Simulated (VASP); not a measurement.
A run of VASP 6.6.1:

File INCAR:

```
PREC = Accurate ; ENCUT = 400
EDIFF = 1E-6 ; ISMEAR = 0
SIGMA = 0.1 ; LREAL = False
LASPH = True ; NELM = 120
ALGO = Normal ; ISIF = 2
LWAVE = False ; LCHARG = False
LDIPOL = True ; IDIPOL = 3
DIPOL = 0.5 0.5 0.500 ; GGA = PE
IVDW = 12 ; NBANDS = 18
GGA_COMPAT = False ; NELMDL = -8
```

KPOINTS

```
regular mesh
0
Gamma
  15 15 1
```

The input POSCAR:

```
TaS2
1.0
    3.1430000000      0.0000000000      0.0000000000
   -1.5715000000      2.7219178441      0.0000000000
    0.0000000000      0.0000000000     32.0000000000
Ta S
1 2
Direct
    0.0000000000      0.0000000000      0.5000000000
    0.3333333333      0.6666666667      0.5519531250
    0.6666666667      0.3333333333      0.4480468750
```

Potentials or basis: VASP PAW PBE potentials, release 64 (Ta_pv, S).

Command:

```bash
$ cat potpaw_PBE.64/Ta_pv/POTCAR potpaw_PBE.64/S/POTCAR > POTCAR
$ mpirun -np 1 vasp_std > vasp.out
```

Hardware: 1 thread of Intel(R) Xeon(R) Processor (Emerald Rapids), with other jobs on the host.

Task: How long does it take, and how much memory?

Result: Wall time 4.3 min on 1 thread of Intel(R) Xeon(R) Processor (Emerald Rapids) (shared host), peak memory 0.36 GiB. Counts: scf iterations 26, k points 27.
